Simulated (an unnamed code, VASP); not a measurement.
# Two plane-wave programs on OsCl

The input INCAR:

```
SYSTEM = OsCl
PREC = Accurate
ENCUT = 600
EDIFF = 1E-6
ISMEAR = 0
SIGMA = 0.1
LREAL = .False.
LASPH = .True.
NELM = 80
ALGO = Normal
ISIF = 3
LWAVE = .False.
LCHARG = .False.
GGA = PE
IBRION = 2
NSW = 100
EDIFFG = -0.01
```

The input KPOINTS:

```
regular mesh
0
Gamma
  24 24 14
  0 0 0
```

The input POSCAR:

```
OsCl
1.0
    2.8427543411      0.0000000000      0.0000000000
   -1.4213771706      2.4618974761      0.0000000000
    0.0000000000      0.0000000000      4.3421252962
Os Cl
1 1
Direct
    0.0000000000      0.0000000000      0.0000000000
    0.6666666667      0.3333333333      0.5000000000
```

Input for the unnamed code:

```yaml
crystal:
  lattice:
    - [2.8427543411, 0.0, 0.0]
    - [-1.4213771706, 2.4618974761, 0.0]
    - [0.0, 0.0, 4.3421252962]
  atoms:
    - { symbol: Os, position: [0.0, 0.0, 0.0] }
    - { symbol: Cl, position: [0.6666666667, 0.3333333333, 0.5] }
basis:
  ecutwfc: 420
kpoints:
  mp_grid: { grid: [24, 24, 14] }
hamiltonian:
  xc: pbe
scf:
  occupations: { method: gaussian, width: 0.1 }
output:
  forces: true
  stress: true
  eigenvalues: true
  write_density: true
  write_potential: true
  elf: true
  volumetric_format: npy
relax:
  adjacent_minimum: "off"
  f_tol: 0.01
  max_steps: 80
  cell: { stress_tol: 0.05 }
```

Alike in both runs: task relaxation of cell and atoms; functional PBE; k mesh 24 × 24 × 14; occupations gaussian, width 0.1 eV; no spin polarisation.

|  | VASP | unnamed code |
| --- | --- | --- |
| version | VASP 6.6.1 | unnamed code |
| potentials or method | VASP PAW PBE potentials, release 64 (Os, Cl) | scalar-relativistic, plane waves, PAW |
| plane-wave cutoff (eV) | 600 | 420 |
| valence electrons in the cell | 15 | 23 |

VASP gave:

```
gap on the k mesh at the Fermi level, each at its own relaxed structure (eV)  : none
relaxed volume (Å³/atom)                                                      : 15.18
relaxed length of the cell vector where the two differ most in proportion (Å) : 2.859
```

**Question.** What did the unnamed code give for the same quantities?

**Answer.** gap on the k mesh at the Fermi level, each at its own relaxed structure (eV): none; relaxed volume (Å³/atom): 15.16; relaxed length of the cell vector where the two differ most in proportion (Å): 2.858.

A gap of «none» marks a metal or a gap that the smearing closes. VASP's potentials hold 15 valence electrons a cell and the unnamed code's 23, so a difference there can come from the potentials and not from the codes.

Neither program's run includes spin-orbit coupling.

How long it took:

- unnamed code: 126 s of wall time on 1 thread of an Arm Neoverse V1, started by `dft run input.yaml --threads 1 --pin off --max-ram 2560MiB --backend cpu --events-out ev --progress --plain --runs-dir out`.

Each run was timed once on a shared host, so it is rough. The unnamed code's time covers its whole relaxation, of 5 steps. The unnamed code was a development build. These times show the scale of the cost.
